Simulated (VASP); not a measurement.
Wanted: the native input for a VASP 6.6.1 run.

```
Task                   : single point
Functional             : PBE
Potentials or basis    : VASP PAW PBE potentials, release 64 (Si, Se)
Cutoff                 : 520 eV
k mesh                 : 12 × 12 × 12
Occupations            : gaussian, width 0.1 eV
Spin                   : no spin polarisation
Dipole correction      : no
Further INCAR settings : ALGO = Normal; EDIFF = 1e-06; NBANDS = 26
```

The structure of Si4Se3 lies in POSCAR:

```
Si4Se3
1.0
    1.8699986415      1.0796442191     12.6542107098
   -1.8699986415      1.0796442191     12.6542107098
    0.0000000000     -2.1592884381     12.6542107098
Si Se
4 3
Direct
    0.1581453319      0.1581453319      0.1581453319
    0.8418546681      0.8418546681      0.8418546681
    0.2913494874      0.2913494874      0.2913494874
    0.7086505126      0.7086505126      0.7086505126
    0.5898134564      0.5898134564      0.5898134564
    0.4101865436      0.4101865436      0.4101865436
    0.0000000000      0.0000000000      0.0000000000
```

One way to write it, as run:

INCAR

```
SYSTEM = Si4Se3
PREC = Accurate
ENCUT = 520
EDIFF = 1E-6
ISMEAR = 0
SIGMA = 0.1
LREAL = .FALSE.
LASPH = .TRUE.
NELM = 100
ALGO = Normal
ISIF = 2
LWAVE = .FALSE.
LCHARG = .TRUE.
GGA = PE
LELF = .TRUE.
LVHAR = .TRUE.
NBANDS = 26
```

KPOINTS

```
regular mesh
0
G
  12 12 12
  0 0 0
```

Potentials or basis: VASP PAW PBE potentials, release 64 (Si, Se).

Run with:

```console
$ cat potpaw_PBE.64/Si/POTCAR potpaw_PBE.64/Se/POTCAR > POTCAR
$ mpirun -np 1 vasp_std > vasp.out
```

Results of the run:

| Item | Value |
| --- | --- |
| Pressure | 0.0 GPa |
| Largest force | 0.011 eV/Å |
| Band gap on the k mesh | zero (bands 17 and 18 overlap by 0.61 eV) |

Run time: 91 min on 1 thread of Intel(R) Xeon(R) 6975P-C (Granite Rapids), with other jobs on the host, peak memory 1.9 GiB.
